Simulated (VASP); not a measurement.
# Sn5GeO6 (P4mm) in VASP: single point with PBE

Aim: the single point of Sn5GeO6 with PBE.

All numbers are computed with VASP 6.6.1; they aren't measurements. Logs are shortened: lines on timing, memory, paths and dates and some standing lists are left out, and cuts for length are marked.

### Step 1. The cell of the first run

Symmetry: P4mm, No. 99, tetragonal system. The conventional cell has a = 3.830 Å, b = 3.830 Å, c = 14.973 Å, α = 90.00°, β = 90.00°, γ = 90.00°. Sn (site symmetry 4mm) has 4 O at 2.25 Å within 3.0 Å. Within 3.0 Å of Sn (site symmetry 4mm) lie 4 O at 2.25 Å. Within 3.0 Å of Sn (site symmetry 4mm) lie 4 O at 2.25 Å. Sn (site symmetry 4mm) has 4 O at 2.24 Å within 3.0 Å. Sn (site symmetry 4mm) has 4 O at 2.24 Å within 3.0 Å. Ge (site symmetry 4mm) has 4 O at 2.14 Å within 2.8 Å. Within 2.8 Å of O (site symmetry 2mm) lie 2 Ge at 2.14 Å and 2 Sn at 2.25 Å and 4 O at 2.71 Å. Within 3.0 Å of O (site symmetry 2mm) lie 4 Sn at 2.24 to 2.25 Å and 4 O at 2.71 Å.

### Step 2. Single point, PBE

INCAR

```
SYSTEM = Sn5GeO6
ALGO = Normal
EDIFF = 1E-6
ENCUT = 520
GGA = PE
ISIF = 2
ISMEAR = 0
LASPH = .True.
LCHARG = .False.
LREAL = .False.
LWAVE = .False.
NBANDS = 72
NELM = 60
PREC = Accurate
SIGMA = 0.1
```

KPOINTS

```
k-points
0
Gamma
  4 4 1
  0 0 0
```

POSCAR

```
Sn5GeO6
1.0
    3.8300161000      0.0000000000      0.0000000000
    0.0000000000      3.8300161000      0.0000000000
    0.0000000000      0.0000000000     14.9734702000
Sn Ge O
5 1 6
Direct
    0.5000000000      0.5000000000      0.0707670000
    0.5000000000      0.5000000000      0.4097330000
    0.5000000000      0.5000000000      0.7512180000
    0.0000000000      0.0000000000      0.2531640000
    0.0000000000      0.0000000000      0.5943590000
    0.0000000000      0.0000000000      0.9280220000
    0.0000000000      0.5000000000      0.9924970000
    0.0000000000      0.5000000000      0.3313600000
    0.0000000000      0.5000000000      0.6725120000
    0.5000000000      0.0000000000      0.9924970000
    0.5000000000      0.0000000000      0.3313600000
    0.5000000000      0.0000000000      0.6725120000
```

Potentials or basis: VASP PAW PBE potentials, release 64 (Sn_d, Ge_d, O).

On the command line:

```sh
$ cat potpaw_PBE.64/Sn_d/POTCAR potpaw_PBE.64/Ge_d/POTCAR potpaw_PBE.64/O/POTCAR > POTCAR
$ mpirun -np 1 vasp_std > vasp.out
```

OUTCAR:

```text
SYSTEM = Sn5GeO6
   EDIFF = 1E-6
   ENCUT = 520
   GGA = PE
   ISIF = 2
   ISMEAR = 0
   LASPH = .True.
   LREAL = .False.
   NELM = 60
   PREC = Accurate

 ion  position               nearest neighbor table
   1  0.500  0.500  0.071-   7 2.25  10 2.25  10 2.25   7 2.25
   2  0.500  0.500  0.410-   8 2.25  11 2.25  11 2.25   8 2.25   4 3.58   4 3.58   4 3.58   4 3.58

   3  0.500  0.500  0.751-   9 2.25  12 2.25  12 2.25   9 2.25   5 3.58   5 3.58   5 3.58   5 3.58

   4  0.000  0.000  0.253-   8 2.24  11 2.24   8 2.24  11 2.24   2 3.58   2 3.58   2 3.58   2 3.58

   5  0.000  0.000  0.594-   9 2.24  12 2.24   9 2.24  12 2.24   3 3.58   3 3.58   3 3.58   3 3.58

   6  0.000  0.000  0.928-   7 2.14  10 2.14   7 2.14  10 2.14
   7  0.000  0.500  0.992-   6 2.14   6 2.14   1 2.25   1 2.25
   8  0.000  0.500  0.331-   4 2.24   4 2.24   2 2.25   2 2.25
   9  0.000  0.500  0.673-   5 2.24   5 2.24   3 2.25   3 2.25
  10  0.500  0.000  0.992-   6 2.14   6 2.14   1 2.25   1 2.25
  11  0.500  0.000  0.331-   4 2.24   4 2.24   2 2.25   2 2.25
  12  0.500  0.000  0.673-   5 2.24   5 2.24   3 2.25   3 2.25

  LATTYP: Found a simple tetragonal cell.
 ALAT       =     3.8300161000
 C/A-ratio  =     3.9095058112

  Lattice vectors:

 A1 = (   3.8300161000,   0.0000000000,   0.0000000000)
 A2 = (   0.0000000000,   3.8300161000,   0.0000000000)
 A3 = (   0.0000000000,   0.0000000000,  14.9734702000)

Analysis of symmetry for initial positions (statically):
=====================================================================
 Subroutine PRICEL returns:
 Original cell was already a primitive cell.

 Routine SETGRP: Setting up the symmetry group for a
 simple tetragonal supercell.

 Subroutine GETGRP returns: Found  8 space group operations
 (whereof  8 operations were pure point group operations)
 out of a pool of 16 trial point group operations.

The static configuration has the point symmetry C_4v.

Analysis of symmetry for dynamics (positions and initial velocities):
=====================================================================
 Subroutine PRICEL returns:
 Original cell was already a primitive cell.

 Routine SETGRP: Setting up the symmetry group for a
 simple tetragonal supercell.

 Subroutine GETGRP returns: Found  8 space group operations
 (whereof  8 operations were pure point group operations)
 out of a pool of 16 trial point group operations.

The dynamic configuration has the point symmetry C_4v.

 Subroutine INISYM returns: Found  8 space group operations
 (whereof  8 operations are pure point group operations),
 and found     1 'primitive' translations

----------------------------------------------------------------------------------------

                                     Primitive cell

  volume of cell :     219.6462

  direct lattice vectors                    reciprocal lattice vectors
     3.830016100  0.000000000  0.000000000     0.261095508  0.000000000  0.000000000
     0.000000000  3.830016100  0.000000000     0.000000000  0.261095508  0.000000000
     0.000000000  0.000000000 14.973470200     0.000000000  0.000000000  0.066784786

  length of vectors
     3.830016100  3.830016100 14.973470200     0.261095508  0.261095508  0.066784786

  position of ions in fractional coordinates (direct lattice)
     0.500000000  0.500000000  0.070767000
     0.500000000  0.500000000  0.409733000
     0.500000000  0.500000000  0.751218000
     0.000000000  0.000000000  0.253164000
     0.000000000  0.000000000  0.594359000
     0.000000000  0.000000000  0.928022000
     0.000000000  0.500000000  0.992497000
     0.000000000  0.500000000  0.331360000
     0.000000000  0.500000000  0.672512000
     0.500000000  0.000000000  0.992497000
     0.500000000  0.000000000  0.331360000
     0.500000000  0.000000000  0.672512000

  ion indices of the primitive-cell ions
   primitive index   ion index
                 1           1
                 2           2
                 3           3
                 4           4
                 5           5
                 6           6
                 7           7
                 8           8
                 9           9
                10          10
                11          11
                12          12

----------------------------------------------------------------------------------------

 KPOINTS: k-points

Automatic generation of k-mesh.
 Grid dimensions read from file:
 generate k-points for:    4    4    1

 Generating k-lattice:

  Cartesian coordinates                     Fractional coordinates (reciprocal lattice)
     0.065273877  0.000000000  0.000000000     0.250000000  0.000000000  0.000000000
     0.000000000  0.065273877  0.000000000     0.000000000  0.250000000  0.000000000
     0.000000000  0.000000000  0.066784786     0.000000000  0.000000000  1.000000000

  Length of vectors
     0.065273877  0.065273877  0.066784786

  Shift w.r.t. Gamma in fractional coordinates (k-lattice)
     0.000000000  0.000000000  0.000000000

 Subroutine IBZKPT returns following result:
 ===========================================

 Found      6 irreducible k-points:

 Following reciprocal coordinates:
            Coordinates               Weight
  0.000000  0.000000  0.000000      1.000000
  0.250000  0.000000  0.000000      4.000000
  0.500000  0.000000  0.000000      2.000000
  0.250000  0.250000  0.000000      4.000000
  0.500000  0.250000  0.000000      4.000000
  0.500000  0.500000  0.000000      1.000000
   k-points           NKPTS =      6   k-points in BZ     NKDIM =      6   number of bands    NBANDS=     72
   number of dos      NEDOS =    301   number of ions     NIONS =     12
   total plane-waves  NPLWV =  87808
   dimension x,y,z NGX =    28 NGY =   28 NGZ =  112
   dimension x,y,z NGXF=    56 NGYF=   56 NGZF=  224
   ions per type =               5   1   6
   NGX,Y,Z   is equivalent  to a cutoff of  12.15, 12.15, 12.44 a.u.
   NGXF,Y,Z  is equivalent  to a cutoff of  24.31, 24.31, 24.87 a.u.
 SYSTEM =  Sn5GeO6
   PREC   = accura    normal or accurate (medium, high low for compatibility)
   ISTART =      0    job   : 0-new  1-cont  2-samecut
   ICHARG =      2    charge: 1-file 2-atom 10-const
   ISPIN  =      1    spin polarized calculation?
   LNONCOLLINEAR =      F non collinear calculations
   LSORBIT =      F    spin-orbit coupling
   LASPH  =      T    aspherical Exc in radial PAW
   ENCUT  =  520.0 eV  38.22 Ry    6.18 a.u.   7.12  7.12 27.84*2*pi/ulx,y,z
   NELM   =     60;   NELMIN=  2; NELMDL= -5     # of ELM steps
   EDIFF  = 0.1E-05   stopping-criterion for ELM
   LREAL  =      F    real-space projection
   EDIFFG = 0.1E-04   stopping-criterion for IOM
   NSW    =      0    number of steps for IOM
   IBRION =     -1    ionic relax: 0-MD 1-quasi-New 2-CG
   NFREE  =      0    steps in history (QN), initial steepest desc. (CG)
   ISIF   =      2    stress and relaxation
   ISYM   =      2    0-nonsym 1-usesym 2-fastsym
   POTIM  = 0.5000    time-step for ionic-motion
   TEBEG  =    0.0;   TEEND  =   0.0 temperature during run
   PSTRESS=    0.0 pullay stress
   NELECT =     120.0000    total number of electrons
   NUPDOWN=      -1.0000    fix difference up-down
   EMIN   =  10.00;   EMAX   =-10.00  energy-range for DOS
   EFERMI =   0.00;   METHOD = LEGACY
   ISMEAR =     0;   SIGMA  =   0.10  broadening in eV -4-tet -1-fermi 0-gaus
   EFERMI_NEDOS =   21; number of points for ismear=-14 and -15
   IALGO  =     38    algorithm
   IMIX   =      4    mixing-type and parameters
     AMIX     =   0.40;   BMIX     =  1.00
     AMIX_MAG =   1.60;   BMIX_MAG =  1.00
  volume/ion in A,a.u.               =      18.30       123.52
  Fermi-wavevector in a.u.,A,eV,Ry     =   1.338322  2.529062 24.369482  1.791106
  Thomas-Fermi vector in A             =   2.466802
   LORBIT       =      0    0 simple, 1 ext, 2 COOP (PROOUT), +10 PAW based schemes
   GGA     = PE    functional components
   LHFCALC =     F    Hartree Fock is set to
   AEXX    =    0.0000 exact exchange contribution
   IVDW    =     0    specifies the selected vdW correction
   LEPSILON=     F    determine dielectric tensor
   LRPA    =     F    only Hartree local field effects (RPA)
 non-spin polarized calculation
 Gauss-broadening in eV      SIGMA  =   0.10
  energy-cutoff  :      520.00
  volume of cell :      219.65
 maximum number of plane-waves:      5932
   NGX = 15   NGY = 15   NGZ = 55

 number of electron     119.9999948 magnetization

 Free energy of the ion-electron system (eV)
  ---------------------------------------------------
  ext. energy  EPLUGINS =         0.00000000
  ---------------------------------------------------
  free energy    TOTEN  =       -68.30328327 eV

  energy without entropy =      -68.30328327  energy(sigma->0) =      -68.30328327

 E-fermi :   6.1128     XC(G=0):  -9.8920

 val. band max:        5.7372146186   @ k =   0.0000   0.0000   0.0000
 cond. band min:       6.4971876317   @ k =   0.5000   0.5000   0.0000
 fundamental gap:      0.7599730131
 Fermi energy:         6.1128384271

 k-point     1 :       0.0000    0.0000    0.0000
  band No.  band energies     occupation
      1     -18.9527      2.00000
      2     -18.8943      2.00000
      3     -18.8853      2.00000
      4     -18.8853      2.00000
      5     -18.8737      2.00000
      6     -15.8116      2.00000
[... 64 lines left out ...]
     71      10.9587      0.00000
     72      10.9587      0.00000

 k-point     2 :       0.2500    0.0000    0.0000
  band No.  band energies     occupation
      1     -18.9428      2.00000
      2     -18.8958      2.00000
      3     -18.8950      2.00000
      4     -18.8851      2.00000
      5     -18.8699      2.00000
      6     -15.7847      2.00000
[... 292 lines left out ...]
 k-point     6 :       0.5000    0.5000    0.0000
  band No.  band energies     occupation
      1     -18.9062      2.00000
      2     -18.9062      2.00000
      3     -18.9015      2.00000
      4     -18.9008      2.00000
      5     -18.8636      2.00000
      6     -15.7509      2.00000
[... 64 lines left out ...]
     71      10.8487      0.00000
     72      10.8844      0.00000

------------------------ aborting loop because EDIFF is reached ----------------------------------------

  FORCE on cell =-STRESS in cart. coord.  units (eV):
  Direction    XX          YY          ZZ          XY          YZ          ZX
  --------------------------------------------------------------------------------------
  -------------------------------------------------------------------------------------
  Total        0.3213561      0.3213561      0.3856184      0.0000000      0.0000000      0.0000000
  in kB        2.3440859      2.3440859      2.8128374      0.0000000      0.0000000      0.0000000
  external PRESSURE =       2.5003364 kB  Pullay stress =       0.0000000 kB

 VOLUME and BASIS-vectors are now :
 -----------------------------------------------------------------------------
  energy-cutoff  :      520.00
  volume of cell :      219.65
      direct lattice vectors                 reciprocal lattice vectors
     3.830016100  0.000000000  0.000000000     0.261095508  0.000000000  0.000000000
     0.000000000  3.830016100  0.000000000     0.000000000  0.261095508  0.000000000
     0.000000000  0.000000000 14.973470200     0.000000000  0.000000000  0.066784786

 POSITION                                       TOTAL-FORCE (eV/Angst)
 -----------------------------------------------------------------------------------
      1.91501      1.91501      1.05963         0.000000      0.000000      0.063170
      1.91501      1.91501      6.13512        -0.000000      0.000000      0.075480
      1.91501      1.91501     11.24834        -0.000000     -0.000000      0.079871
      0.00000      0.00000      3.79074        -0.000000      0.000000     -0.080750
      0.00000      0.00000      8.89962        -0.000000      0.000000     -0.070941
      0.00000      0.00000     13.89571        -0.000000      0.000000     -0.064726
      0.00000      1.91501     14.86112        -0.000000      0.000000      0.002053
      0.00000      1.91501      4.96161        -0.000000      0.000000      0.002286
      0.00000      1.91501     10.06984        -0.000000      0.000000     -0.005392
      1.91501      0.00000     14.86112        -0.000000      0.000000      0.002053
      1.91501      0.00000      4.96161        -0.000000      0.000000      0.002286
      1.91501      0.00000     10.06984        -0.000000      0.000000     -0.005392
 -----------------------------------------------------------------------------------
    total drift:                                0.000000     -0.000000     -0.000800

  FREE ENERGIE OF THE ION-ELECTRON SYSTEM (eV)
  ---------------------------------------------------
  free  energy   TOTEN  =       -68.3032832737 eV

  energy  without entropy=      -68.3032832684  energy(sigma->0) =      -68.30328327
```

Wall time 2.7 min (1 thread of Oxide Virtual Turin-like, shared host); peak memory 0.28 GiB.

Results:

* Free energy: -68.3033 eV
* Pressure: 0.3 GPa
* Largest force: 0.081 eV/Å
* Band gap on the k mesh: 0.76 eV, indirect (least direct gap 1.44 eV)

Forces in eV/Å, atoms in the order of the input:
```
Sn   0.000  0.000  0.063
Sn   0.000  0.000  0.075
Sn   0.000  0.000  0.080
Sn   0.000  0.000 -0.081
Sn   0.000  0.000 -0.071
Ge   0.000  0.000 -0.065
O    0.000  0.000  0.002
O    0.000  0.000  0.002
O    0.000  0.000 -0.005
O    0.000  0.000  0.002
O    0.000  0.000  0.002
O    0.000  0.000 -0.005
```

Caveat: spin-orbit coupling is left out, which moves the levels of the heavy elements.
